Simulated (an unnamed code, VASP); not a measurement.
# Two plane-wave programs on TeO4

```
Te O
1.0
     4.44408    0.00000    0.00000
    -2.22204    3.84869    0.00000
     0.00000    0.00000    3.99855
Te O
1 4
Cartesian
  0.0000 0.0000 1.9993
  2.2220 0.0000 0.0000
  -1.1110 1.9243 0.0000
  1.1110 1.9243 0.0000
  0.0000 0.0000 0.0000
```

Alike in both runs: functional PBE; k mesh 4 × 4 × 4; occupations gaussian, width 0.2 eV; no spin polarisation.

The unnamed code relaxed the structure, and its values are those at the end. VASP's run is a single point on that final structure, the one shown.

|  | VASP | unnamed code |
| --- | --- | --- |
| version | VASP 6.6.1 | unnamed code |
| potentials or method | VASP PAW PBE potentials, release 64 (Te, O) | scalar-relativistic, plane waves, PAW |
| plane-wave cutoff (eV) | 600 | 420 |
| valence electrons in the cell | 30 | 40 |

The unnamed code gave:

```
gap on the k mesh at the Fermi level (eV) : none
pressure (GPa)                            : 0.3
```

Question: What did VASP give for the same quantities?

Answer: gap on the k mesh at the Fermi level (eV): none; pressure (GPa): -0.2.

A gap of «none» marks a metal or a gap that the smearing closes. The functional is the same, so the differences come from potentials, cutoffs and numerics. VASP's potentials hold 30 valence electrons a cell and the unnamed code's 40, so a difference there can come from the potentials and not from the codes.

The k mesh is coarse, so the values compare programs but aren't converged. Spin-orbit coupling is off throughout.

Cost of the runs:

- unnamed code: 9.4 s of wall time on 1 thread of an AMD EPYC 7R43 (Zen 3), started by `dft run input.yaml --threads 1 --pin off --max-ram 2560MiB --backend cpu --events-out ev --progress --plain --runs-dir out`.

Each time is that of a single run on a host shared with other jobs, which can slow it. The unnamed code's time covers its whole relaxation, of 7 steps. The unnamed code was a development build.
